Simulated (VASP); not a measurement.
# CdS (Cmcm) in VASP: relaxation of cell and atoms with PBEsol

Aim: the relaxation of cell and atoms of CdS with PBEsol.

All numbers are computed with VASP 6.6.1; they aren't measurements. Logs are shortened: lines on timing, memory, paths and dates and some standing lists are left out, and cuts for length are marked.

## Step 1: The cell of the first run

The structure is orthorhombic, space group Cmcm (No. 63). The conventional cell has a = 4.012 Å, b = 11.480 Å, c = 4.431 Å, α = 90.00°, β = 90.00°, γ = 90.00°. Within 3.7 Å of Cd (site symmetry m2m) lie 7 S at 2.79 to 3.56 Å and 2 Cd at 3.41 Å. Within 3.7 Å of S (site symmetry m2m) lie 7 Cd at 2.79 to 3.56 Å.

## Step 2: Relaxation of cell and atoms, PBEsol

File INCAR:

```
SYSTEM = CdS
PREC     = Accurate       ! precision mode
ENCUT    = 500            ! plane-wave cutoff, eV
EDIFF    = 1E-7           ! SCF threshold, eV
ISMEAR   = -1             ! smearing method
SIGMA    = 0.03           ! smearing width, eV
LREAL    = .FALSE.        ! projectors in reciprocal space
LASPH    = .TRUE.         ! aspherical terms in the spheres
NELM     = 120            ! most SCF steps
ALGO     = Normal         ! electronic algorithm
ISIF     = 3              ! what is computed and relaxed
LWAVE    = .FALSE.        ! write WAVECAR
LCHARG   = .FALSE.        ! write CHGCAR
GGA      = PS             ! functional
IBRION   = 2              ! ionic algorithm
NSW      = 100            ! ionic steps
EDIFFG   = -0.01          ! ionic threshold
GGA_COMPAT= .FALSE.      
NELMIN   = 4
```

File KPOINTS:

```
Automatic mesh
0
G
  6 6 6
  0 0 0
```

File POSCAR:

```
CdS
1.0
    2.0060509100     -5.7400754100      0.0000000000
    2.0060509100      5.7400754100      0.0000000000
    0.0000000000      0.0000000000      4.4307406800
Cd S
2 2
Direct
    0.3868549800      0.6131450200      0.7500000000
    0.6131450200      0.3868549800      0.2500000000
    0.8565043900      0.1434956100      0.2500000000
    0.1434956100      0.8565043900      0.7500000000
```

Potentials or basis: VASP PAW PBE potentials, release 64 (Cd, S).

Launch:

```console
> cat potpaw_PBE.64/Cd/POTCAR potpaw_PBE.64/S/POTCAR > POTCAR
> mpirun -np 1 vasp_std > vasp.out
```

OUTCAR:

```text
SYSTEM = CdS
   PREC = Accurate
   ENCUT = 500
   EDIFF = 1E-7
   ISMEAR = -1
   LREAL = .FALSE.
   LASPH = .TRUE.
   NELM = 120
   ISIF = 3
   GGA = PS
   IBRION = 2
   NSW = 100
   EDIFFG = -0.01
   NELMIN = 4

 ion  position               nearest neighbor table
   1  0.387  0.613  0.750-   4 2.79   3 3.01   3 3.01   3 3.01   3 3.01   2 3.41   2 3.41
   2  0.613  0.387  0.250-   3 2.79   4 3.01   4 3.01   4 3.01   4 3.01   1 3.41   1 3.41
   3  0.857  0.143  0.250-   2 2.79   1 3.01   1 3.01   1 3.01   1 3.01
   4  0.143  0.857  0.750-   1 2.79   2 3.01   2 3.01   2 3.01   2 3.01

  LATTYP: Found a base centered orthorhombic cell.
 ALAT       =     4.0121018200
 B/A-ratio  =     2.8613807264
 C/A-ratio  =     1.1043440268

  Lattice vectors:

 A1 = (   2.0060509100,  -5.7400754100,   0.0000000000)
 A2 = (   2.0060509100,   5.7400754100,   0.0000000000)
 A3 = (   0.0000000000,   0.0000000000,   4.4307406800)

Analysis of symmetry for initial positions (statically):
=====================================================================
 Subroutine PRICEL returns:
 Original cell was already a primitive cell.

 Routine SETGRP: Setting up the symmetry group for a
 base centered orthorhombic supercell.

 Subroutine GETGRP returns: Found  8 space group operations
 (whereof  4 operations were pure point group operations)
 out of a pool of  8 trial point group operations.

The static configuration has the point symmetry C_2h.
 The point group associated with its full space group is D_2h.

Analysis of symmetry for dynamics (positions and initial velocities):
=====================================================================
 Subroutine PRICEL returns:
 Original cell was already a primitive cell.

 Routine SETGRP: Setting up the symmetry group for a
 base centered orthorhombic supercell.

 Subroutine GETGRP returns: Found  8 space group operations
 (whereof  4 operations were pure point group operations)
 out of a pool of  8 trial point group operations.

The dynamic configuration has the point symmetry C_2h.
 The point group associated with its full space group is D_2h.

 Subroutine INISYM returns: Found  8 space group operations
 (whereof  4 operations are pure point group operations),
 and found     1 'primitive' translations

----------------------------------------------------------------------------------------

                                     Primitive cell

  volume of cell :     102.0389

  direct lattice vectors                    reciprocal lattice vectors
     2.006050910 -5.740075410  0.000000000     0.249245918 -0.087106870  0.000000000
     2.006050910  5.740075410  0.000000000     0.249245918  0.087106870  0.000000000
     0.000000000  0.000000000  4.430740680     0.000000000  0.000000000  0.225695899

  length of vectors
     6.080518561  6.080518561  4.430740680     0.264028662  0.264028662  0.225695899

  position of ions in fractional coordinates (direct lattice)
     0.386854980  0.613145020  0.750000000
     0.613145020  0.386854980  0.250000000
     0.856504390  0.143495610  0.250000000
     0.143495610  0.856504390  0.750000000

  ion indices of the primitive-cell ions
   primitive index   ion index
                 1           1
                 2           2
                 3           3
                 4           4

----------------------------------------------------------------------------------------

 KPOINTS: Automatic mesh

Automatic generation of k-mesh.
 Grid dimensions read from file:
 generate k-points for:    6    6    6

 Generating k-lattice:

  Cartesian coordinates                     Fractional coordinates (reciprocal lattice)
     0.041540986 -0.014517812  0.000000000     0.166666667  0.000000000  0.000000000
     0.041540986  0.014517812  0.000000000     0.000000000  0.166666667  0.000000000
     0.000000000  0.000000000  0.037615983     0.000000000  0.000000000  0.166666667

  Length of vectors
     0.044004777  0.044004777  0.037615983

  Shift w.r.t. Gamma in fractional coordinates (k-lattice)
     0.000000000  0.000000000  0.000000000

 Subroutine IBZKPT returns following result:
 ===========================================

 Found     52 irreducible k-points:

 Following reciprocal coordinates:
            Coordinates               Weight
  0.000000  0.000000  0.000000      1.000000
  0.166667  0.000000  0.000000      4.000000
  0.333333  0.000000  0.000000      4.000000
  0.500000 -0.000000  0.000000      2.000000
  0.166667  0.166667  0.000000      2.000000
  0.333333  0.166667  0.000000      4.000000
[... 16 lines left out ...]
  0.333333  0.333333  0.166667      4.000000
  0.500000  0.333333  0.166667      8.000000
 [... further k-points ...]
   k-points           NKPTS =     52   k-points in BZ     NKDIM =     52   number of bands    NBANDS=     22
   number of dos      NEDOS =    301   number of ions     NIONS =      4
   total plane-waves  NPLWV =  73728
   dimension x,y,z NGX =    48 NGY =   48 NGZ =   32
   dimension x,y,z NGXF=    96 NGYF=   96 NGZF=   64
   ions per type =               2   2
   NGX,Y,Z   is equivalent  to a cutoff of  13.12, 13.12, 12.01 a.u.
   NGXF,Y,Z  is equivalent  to a cutoff of  26.25, 26.25, 24.01 a.u.
 SYSTEM =  CdS
   PREC   = accura    normal or accurate (medium, high low for compatibility)
   ISTART =      0    job   : 0-new  1-cont  2-samecut
   ICHARG =      2    charge: 1-file 2-atom 10-const
   ISPIN  =      1    spin polarized calculation?
   LNONCOLLINEAR =      F non collinear calculations
   LSORBIT =      F    spin-orbit coupling
   LASPH  =      T    aspherical Exc in radial PAW
   ENCUT  =  500.0 eV  36.75 Ry    6.06 a.u.  11.09 11.09  8.08*2*pi/ulx,y,z
   NELM   =    120;   NELMIN=  4; NELMDL= -5     # of ELM steps
   EDIFF  = 0.1E-06   stopping-criterion for ELM
   LREAL  =      F    real-space projection
   EDIFFG = -.1E-01   stopping-criterion for IOM
   NSW    =    100    number of steps for IOM
   IBRION =      2    ionic relax: 0-MD 1-quasi-New 2-CG
   NFREE  =      1    steps in history (QN), initial steepest desc. (CG)
   ISIF   =      3    stress and relaxation
   ISYM   =      2    0-nonsym 1-usesym 2-fastsym
   POTIM  = 0.5000    time-step for ionic-motion
   TEBEG  =    0.0;   TEEND  =   0.0 temperature during run
   PSTRESS=    0.0 pullay stress
   NELECT =      36.0000    total number of electrons
   NUPDOWN=      -1.0000    fix difference up-down
   EMIN   =  10.00;   EMAX   =-10.00  energy-range for DOS
   EFERMI =   0.00;   METHOD = LEGACY
   ISMEAR =    -1;   SIGMA  =   0.03  broadening in eV -4-tet -1-fermi 0-gaus
   EFERMI_NEDOS =   21; number of points for ismear=-14 and -15
   IALGO  =     38    algorithm
   IMIX   =      4    mixing-type and parameters
     AMIX     =   0.40;   BMIX     =  1.00
     AMIX_MAG =   1.60;   BMIX_MAG =  1.00
  volume/ion in A,a.u.               =      25.51       172.15
  Fermi-wavevector in a.u.,A,eV,Ry     =   1.156788  2.186012 18.206746  1.338158
  Thomas-Fermi vector in A             =   2.293405
   LORBIT       =      0    0 simple, 1 ext, 2 COOP (PROOUT), +10 PAW based schemes
   GGA     = PS    functional components
   LHFCALC =     F    Hartree Fock is set to
   AEXX    =    0.0000 exact exchange contribution
   IVDW    =     0    specifies the selected vdW correction
   LEPSILON=     F    determine dielectric tensor
   LRPA    =     F    only Hartree local field effects (RPA)
 conjugate gradient relaxation of ions
 non-spin polarized calculation
  energy-cutoff  :      500.00
  volume of cell :      102.04
 maximum number of plane-waves:      2608
 NGX is ok and might be reduce to    48

--------------------------------------- Ionic step        1  -------------------------------------------

 number of electron      36.0000007 magnetization

 Free energy of the ion-electron system (eV)
  ---------------------------------------------------
  ext. energy  EPLUGINS =         0.00000000
  ---------------------------------------------------
  free energy    TOTEN  =       -11.26730879 eV

  energy without entropy =      -11.26452805  energy(sigma->0) =      -11.26591842

 E-fermi :   1.1495     XC(G=0):  -9.6070

 val. band max:        1.1114308684   @ k =   0.5000   0.5000   0.3333
 cond. band min:       1.6947481388   @ k =   0.0000   0.0000   0.1667
 fundamental gap:      0.5833172704
 Fermi energy:         1.1495295938

 k-point     1 :       0.0000    0.0000    0.0000
  band No.  band energies     occupation
      1     -10.5611      2.00000
      2      -9.8178      2.00000
      3      -6.7039      2.00000
      4      -6.6526      2.00000
      5      -6.5414      2.00000
      6      -6.4828      2.00000
[... 574 lines left out ...]
      6      -6.5377      2.00000
[... 14 lines left out ...]
     21       6.0271      0.00000
     22       6.0651      0.00000

 [... further k-points ...]

------------------------ aborting loop because EDIFF is reached ----------------------------------------

  FORCE on cell =-STRESS in cart. coord.  units (eV):
  Direction    XX          YY          ZZ          XY          YZ          ZX
  --------------------------------------------------------------------------------------
  -------------------------------------------------------------------------------------
  Total       -7.2732939     -6.0468506     -8.3503961      0.0000000      0.0000000      0.0000000
  in kB     -114.2025614    -94.9454027   -131.1148191      0.0000000      0.0000000      0.0000000
  external PRESSURE =    -113.4209278 kB  Pullay stress =       0.0000000 kB
[... 95 lines left out ...]
  FREE ENERGIE OF THE ION-ELECTRON SYSTEM (eV)
  ---------------------------------------------------
  free  energy   TOTEN  =       -12.4241293973 eV

  energy  without entropy=      -12.4230307682  energy(sigma->0) =      -12.42358008

[... ionic steps 4 to 20 ...]

--------------------------------------- Ionic step       21  -------------------------------------------

 number of electron      36.0000006 magnetization

------------------------ aborting loop because EDIFF is reached ----------------------------------------

  FORCE on cell =-STRESS in cart. coord.  units (eV):
  Direction    XX          YY          ZZ          XY          YZ          ZX
  --------------------------------------------------------------------------------------
  -------------------------------------------------------------------------------------
  Total       -0.0365292     -0.0452995     -0.0442261      0.0000000     -0.0000000      0.0000000
  in kB       -0.6718005     -0.8330935     -0.8133531      0.0000000     -0.0000000      0.0000000
  external PRESSURE =      -0.7727491 kB  Pullay stress =       0.0000000 kB
[... 61 lines left out ...]
  energy  without entropy=      -12.8021078590  energy(sigma->0) =      -12.80214058

--------------------------------------- Ionic step       23  -------------------------------------------

 number of electron      36.0000006 magnetization

 Free energy of the ion-electron system (eV)
  ---------------------------------------------------
  ext. energy  EPLUGINS =         0.00000000
  ---------------------------------------------------
  free energy    TOTEN  =       -12.80224113 eV

  energy without entropy =      -12.80217085  energy(sigma->0) =      -12.80220599

 E-fermi :   2.8396     XC(G=0): -10.1778

 val. band max:        2.6646921437   @ k =   0.3333   0.1667   0.0000
 cond. band min:       2.9549096242   @ k =   0.0000   0.0000   0.0000
 fundamental gap:      0.2902174805
 Fermi energy:         2.8395678052

 k-point     1 :       0.0000    0.0000    0.0000
  band No.  band energies     occupation
      1     -10.4724      2.00000
      2      -9.8099      2.00000
      3      -5.5847      2.00000
      4      -5.4041      2.00000
      5      -5.3644      2.00000
      6      -5.3484      2.00000
[... 574 lines left out ...]
      6      -5.3828      2.00000
[... 14 lines left out ...]
     21       7.3584      0.00000
     22       8.3298      0.00000

 [... further k-points ...]

------------------------ aborting loop because EDIFF is reached ----------------------------------------

  FORCE on cell =-STRESS in cart. coord.  units (eV):
  Direction    XX          YY          ZZ          XY          YZ          ZX
  --------------------------------------------------------------------------------------
  -------------------------------------------------------------------------------------
  Total        0.0174269      0.0049428     -0.0128378      0.0000000      0.0000000      0.0000000
  in kB        0.3206871      0.0909576     -0.2362388      0.0000000      0.0000000      0.0000000
  external PRESSURE =       0.0584686 kB  Pullay stress =       0.0000000 kB
[... 19 lines left out ...]
  FREE ENERGIE OF THE ION-ELECTRON SYSTEM (eV)
  ---------------------------------------------------
  free  energy   TOTEN  =       -12.8022411295 eV

  energy  without entropy=      -12.8021708467  energy(sigma->0) =      -12.80220599

 reached required accuracy - stopping structural energy minimisation
```

It took 41 min on 1 thread of Oxide Virtual Turin-like, shared host; peak memory 0.3 GiB.

Results:

```
Free energy                           : -12.8022 eV
Relaxed volume                        : 21.77 Å³/atom
Relaxed cell                          : a = 6.506 Å, b = 6.506 Å, c = 3.765 Å, α = 90.00°, β = 90.00°, γ = 146.88°
Space group after relaxing (to 0.1 Å) : Cmcm (No. 63)
Energy gained by relaxing             : 383.7 meV/atom
Ionic steps                           : 23
Pressure after relaxing               : 0.0 GPa
Largest force after relaxing          : 0.004 eV/Å
Band gap on the k mesh                : 0.29 eV (least direct gap 1.11 eV)
```

Forces in eV/Å, atoms in the order of the input:
```
Cd   0.000 -0.002  0.000
Cd   0.000  0.002  0.000
S    0.000  0.004  0.000
S    0.000 -0.004  0.000
```

Step by step:
```csv
step,energy change (eV),largest force (eV/Å),pressure (GPa),volume (Å³)
1,0.0000,0.8841,-11.34,102.04
2,-1.1551,0.8844,1.37,77.61
3,-1.1568,0.8550,0.56,78.31
4,-1.2519,0.4186,1.07,77.73
5,-1.2795,0.4497,2.02,77.18
6,-1.3197,0.5166,-0.88,80.20
7,-1.3213,0.5303,-1.49,80.92
8,-1.3584,0.4875,-1.28,81.13
9,-1.4454,0.3389,-0.60,81.75
10,-1.4724,0.1878,0.77,82.88
11,-1.4902,0.1877,0.21,82.41
12,-1.5149,0.1392,0.48,83.16
13,-1.5197,0.1126,0.74,83.65
14,-1.5241,0.1669,-1.03,86.55
15,-1.5255,0.1470,-0.47,85.57
16,-1.5332,0.0408,-0.08,86.23
17,-1.5338,0.0342,0.07,86.46
18,-1.5347,0.0193,0.04,86.87
19,-1.5347,0.0202,0.04,86.90
20,-1.5349,0.0159,-0.08,87.14
21,-1.5349,0.0163,-0.08,87.12
22,-1.5349,0.0125,0.12,87.00
23,-1.5349,0.0039,0.01,87.07
```

Final structure:
```cif
data_structure
_symmetry_space_group_name_H-M 'P 1'
_symmetry_Int_Tables_number 1
_cell_length_a 6.5056
_cell_length_b 6.5056
_cell_length_c 3.7646
_cell_angle_alpha 90.000
_cell_angle_beta 90.000
_cell_angle_gamma 146.876
_cell_volume 87.07
loop_
_atom_site_label
_atom_site_type_symbol
_atom_site_fract_x
_atom_site_fract_y
_atom_site_fract_z
_atom_site_occupancy
Cd1 Cd 0.34419 0.65581 0.75000 1
Cd2 Cd 0.65581 0.34419 0.25000 1
S1 S 0.86841 0.13159 0.25000 1
S2 S 0.13159 0.86841 0.75000 1
```

Levels at points of the mesh, in eV from the valence-band top:
| k point | band 16 | band 17 | band 18 | band 19 | band 20 | band 21 |
| --- | --- | --- | --- | --- | --- | --- |
| (0.00, 0.00, 0.00) | -1.34 | -1.24 | -0.82 | 0.29 | 1.15 | 6.39 |
| (0.50, 0.00, 0.00) | -1.30 | -0.22 | 0.00 | 3.43 | 3.83 | 4.66 |
| (0.50, 0.50, 0.00) | -2.07 | -1.49 | -1.14 | 1.24 | 1.82 | 5.09 |
| (0.00, 0.00, 0.50) | -2.12 | -0.06 | -0.06 | 4.31 | 4.31 | 5.33 |
| (0.50, 0.00, 0.50) | -3.20 | -2.29 | -2.29 | 0.66 | 0.66 | 5.50 |
| (0.50, 0.50, 0.50) | -1.02 | -0.09 | -0.09 | 3.04 | 3.04 | 5.18 |

Caveat: semilocal functionals underestimate gaps, and a narrow one can read as zero; a cell axis changed by over 15 % at a fixed basis, so the end point is rough; the PAW data sets were made with another functional, which shifts forces and pressure a little. A k mesh can miss the band edges.
